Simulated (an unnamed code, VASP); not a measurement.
## Two plane-wave programs on Na7N3

File INCAR:

```
  PREC = Accurate
  ENCUT = 520
  EDIFF = 1E-6
  ISMEAR = 0
  SIGMA = 0.1
  LREAL = False
  LASPH = True
  NELM = 60
  ALGO = Normal
  ISIF = 2
  LWAVE = False
  LCHARG = False
  GGA = PE
  NBANDS = 43
```

The input KPOINTS:

```
regular mesh
0
Gamma
  3 3 3
```

File POSCAR:

```
Na7N3
1.0
    3.5836446700      2.0690182200      9.1904908400
   -3.5836446700      2.0690182200      9.1904908400
    0.0000000000     -4.1380364400      9.1904908400
Na N
7 3
Direct
    0.5000000000      0.5000000000      0.5000000000
    0.2255782800      0.2255782800      0.6532197300
    0.6532197300      0.2255782800      0.2255782800
    0.2255782800      0.6532197300      0.2255782800
    0.7744217200      0.3467802700      0.7744217200
    0.3467802700      0.7744217200      0.7744217200
    0.7744217200      0.7744217200      0.3467802700
    0.4160641100      0.4160641100      0.4160641100
    0.5839358900      0.5839358900      0.5839358900
    0.0000000000      0.0000000000      0.0000000000
```

Input for the unnamed code:

```yaml
crystal:
  lattice:
    - [3.58364467, 2.06901822, 9.19049084]
    - [-3.58364467, 2.06901822, 9.19049084]
    - [0.0, -4.13803644, 9.19049084]
  atoms:
    - { symbol: Na, position: [0.5, 0.5, 0.5] }
    - { symbol: Na, position: [0.22557828, 0.22557828, 0.65321973] }
    - { symbol: Na, position: [0.65321973, 0.22557828, 0.22557828] }
    - { symbol: Na, position: [0.22557828, 0.65321973, 0.22557828] }
    - { symbol: Na, position: [0.77442172, 0.34678027, 0.77442172] }
    - { symbol: Na, position: [0.34678027, 0.77442172, 0.77442172] }
    - { symbol: Na, position: [0.77442172, 0.77442172, 0.34678027] }
    - { symbol: "N", position: [0.41606411, 0.41606411, 0.41606411] }
    - { symbol: "N", position: [0.58393589, 0.58393589, 0.58393589] }
    - { symbol: "N", position: [0.0, 0.0, 0.0] }
basis:
  ecutwfc: 420
kpoints:
  mp_grid: { grid: [3, 3, 3] }
hamiltonian:
  xc: pbe
scf:
  occupations: { method: gaussian, width: 0.1 }
  lower_state_search: "off"
output:
  forces: true
  stress: true
  eigenvalues: true
```

Alike in both runs: task single point; functional PBE; k mesh 3 × 3 × 3; occupations gaussian, width 0.1 eV; no spin polarisation.

```csv
,VASP,unnamed code
version,VASP 6.6.1,unnamed code
potentials or method,"VASP PAW PBE potentials, release 64 (Na_pv, N)","scalar-relativistic, plane waves, PAW"
plane-wave cutoff (eV),520,420
valence electrons in the cell,64,78
```

|  | VASP | unnamed code | unnamed code less VASP |
| --- | --- | --- | --- |
| gap on the k mesh at the Fermi level (eV) | none | none | - |
| pressure (GPa) | 0.3 | 0.3 | -0.04 |
| traceless stress, the component that is largest in VASP (GPa) | -0.43 | -0.44 | -0.010 |
| rms of the force components (eV/Å) | 0.492 | 0.485 | -0.0063 |

Atom by atom the forces differ by 0.012 eV/Å (rms over components). A gap of «none» marks a metal or a gap that the smearing closes. VASP's potentials hold 64 valence electrons a cell and the unnamed code's 78, so a difference there can come from the potentials and not from the codes.

Time and hardware:

- unnamed code: 5 s of wall time on 4 threads of an Intel Xeon at 2.7 GHz, started by `dft run input.yaml --threads 4 --pin off --max-ram 8192MiB --backend cpu --events-out ev --progress --plain --runs-dir out`.

Each run was timed once on a shared host, so it is rough. A time includes anything else that the run computed. The unnamed code was a development build. These times show the scale of the cost.
